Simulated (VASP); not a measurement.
Set up this calculation in VASP 6.6.1, as the native input.

```
Task                   : single point
Functional             : PBE
Potentials or basis    : VASP PAW PBE potentials, release 64 (Cd, Se)
Cutoff                 : 500 eV
k mesh                 : 9 × 9 × 4
Occupations            : gaussian, width 0.02 eV
Spin                   : no spin polarisation
Dipole correction      : no
Further INCAR settings : ALGO = Normal; EDIFF = 1e-06; NBANDS = 26
```

The structure of CdSe lies in POSCAR:

```
CdSe
1.0
    4.3000000000      0.0000000000      0.0000000000
   -2.1500000000      3.7239092363      0.0000000000
    0.0000000000      0.0000000000      7.0200000000
Cd Se
2 2
Direct
    0.3333333333      0.6666666667      0.0047186033
    0.6666666667      0.3333333333      0.5047186033
    0.3333333333      0.6666666667      0.3802813967
    0.6666666667      0.3333333333      0.8802813967
```

These files were run (other wordings do the same):

INCAR

```
SYSTEM = CdSe
ALGO = Normal
EDIFF = 1E-6
ENCUT = 500
GGA = PE
GGA_COMPAT = .FALSE.
ISIF = 2
ISMEAR = 0
LASPH = .TRUE.
LCHARG = .TRUE.
LELF = .TRUE.
LREAL = .FALSE.
LVHAR = .TRUE.
LWAVE = .FALSE.
NBANDS = 26
NELM = 120
PREC = Accurate
SIGMA = 0.02
```

KPOINTS

```
k-points
0
G
  9 9 4
  0 0 0
```

Potentials or basis: VASP PAW PBE potentials, release 64 (Cd, Se).

Command:

```sh
$ cat potpaw_PBE.64/Cd/POTCAR potpaw_PBE.64/Se/POTCAR > POTCAR
$ mpirun -np 1 vasp_std > vasp.out
```

Results of the run:

```
Pressure               : 3.2 GPa
Band gap on the k mesh : 0.67 eV
```

Caveat: the cell stands under pressure; semilocal functionals underestimate gaps, and a narrow one can read as zero.

Run time: 110 s on 1 thread of Intel(R) Xeon(R) Processor (Emerald Rapids), with other jobs on the host, peak memory 0.27 GiB.
